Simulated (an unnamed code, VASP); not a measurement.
Ag: VASP beside the unnamed code

INCAR

```
PREC = Accurate ; ENCUT = 520
EDIFF = 1E-6 ; ISMEAR = 0
SIGMA = 0.15 ; LREAL = False
LASPH = True ; NELM = 60
ALGO = Fast ; ISIF = 2
LWAVE = False ; LCHARG = False
GGA = PE ; NBANDS = 12
```

KPOINTS

```
Automatic mesh
0
Gamma
  20 20 20
```

The input POSCAR:

```
Ag
1.0
    0.0000000000      2.1452550000      2.1452550000
    2.1452550000      0.0000000000      2.1452550000
    2.1452550000      2.1452550000      0.0000000000
Ag
1
Direct
    0.0000000000      0.0000000000      0.0000000000
```

Input for the unnamed code:

```yaml
crystal:
  lattice:
    - [0.0, 2.145255, 2.145255]
    - [2.145255, 0.0, 2.145255]
    - [2.145255, 2.145255, 0.0]
  atoms:
    - { symbol: Ag, position: [0.0, 0.0, 0.0] }
basis:
  ecutwfc: 420
kpoints:
  mp_grid: { grid: [20, 20, 20] }
hamiltonian:
  xc: pbe
scf:
  occupations: { method: gaussian, width: 0.15 }
output:
  forces: true
  stress: true
  eigenvalues: true
```

Change from the starting cell: strain +0.050 along x and y, +0.050 along z, atoms carried along.

Alike in both runs: task single point; functional PBE; k mesh 20 × 20 × 20; occupations gaussian, width 0.15 eV; no spin polarisation.

|  | VASP | unnamed code |
| --- | --- | --- |
| version | VASP 6.6.1 | unnamed code |
| potentials or method | VASP PAW PBE potentials, release 64 (Ag) | scalar-relativistic, plane waves, PAW |
| plane-wave cutoff (eV) | 520 | 420 |
| valence electrons in the cell | 11 | 19 |

|  | VASP | unnamed code | unnamed code less VASP |
| --- | --- | --- | --- |
| gap on the k mesh at the Fermi level (eV) | none | none | - |
| pressure (GPa) | -6.9 | -6.9 | +0.01 |

A gap of «none» marks a metal or a gap that the smearing closes. VASP's potentials hold 11 valence electrons a cell and the unnamed code's 19, so a difference there can come from the potentials and not from the codes.

Time and hardware:

|  | VASP | unnamed code |
| --- | --- | --- |
| wall time | not given | 3.8 s |
| run on | 1 core | 1 thread |
| processor | Intel Xeon Platinum 8375C (Ice Lake) | Arm Neoverse V1 |
| launch command | `mpirun -np 1 vasp_std > vasp.out` | `dft run input.yaml --threads 1 --pin off --max-ram 2560MiB --backend cpu --events-out ev --progress --plain --runs-dir out` |

Each run was timed once on a shared host, so it is rough. A time includes anything else that the run computed. The unnamed code was a development build.
